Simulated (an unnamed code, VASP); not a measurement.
**CaSn2: VASP beside the unnamed code**

```
Ca Sn
1.0
     0.00000    3.65638    3.65638
     3.65638    0.00000    3.65638
     3.65638    3.65638    0.00000
Ca Sn
1 2
Direct
  0.00000 0.00000 0.00000
  0.25000 0.25000 0.25000
  0.75000 0.75000 0.75000
```

Alike in both runs: functional PBE; k mesh 4 × 4 × 4; occupations gaussian, width 0.1 eV; no spin polarisation.

The unnamed code relaxed the structure, and its values are those at the end. VASP's run is a single point on that final structure, the one shown.

```csv
,VASP,unnamed code
version,VASP 6.6.1,unnamed code
potentials or method,"VASP PAW PBE potentials, release 64 (Ca_sv, Sn_d)","scalar-relativistic, plane waves, PAW"
plane-wave cutoff (eV),520,420
valence electrons in the cell,38,38
```

```tsv
	VASP	unnamed code	unnamed code less VASP
gap on the k mesh at the Fermi level (eV)	none	none	-
pressure (GPa)	-0.1	-0.1	-0.02
```

A gap of «none» marks a metal or a gap that the smearing closes.

The k mesh is coarse, so the values compare programs but aren't converged.

Cost of the runs:

- unnamed code: 6.6 s of wall time on 1 thread of an Arm Neoverse V2, started by `dft run input.yaml --threads 1 --pin off --max-ram 2560MiB --backend cpu --events-out ev --progress --plain --runs-dir out`.

Each time is that of a single run on a host shared with other jobs, which can slow it. The unnamed code's time covers its whole relaxation, of 5 steps. The unnamed code was a development build. These times show the scale of the cost.
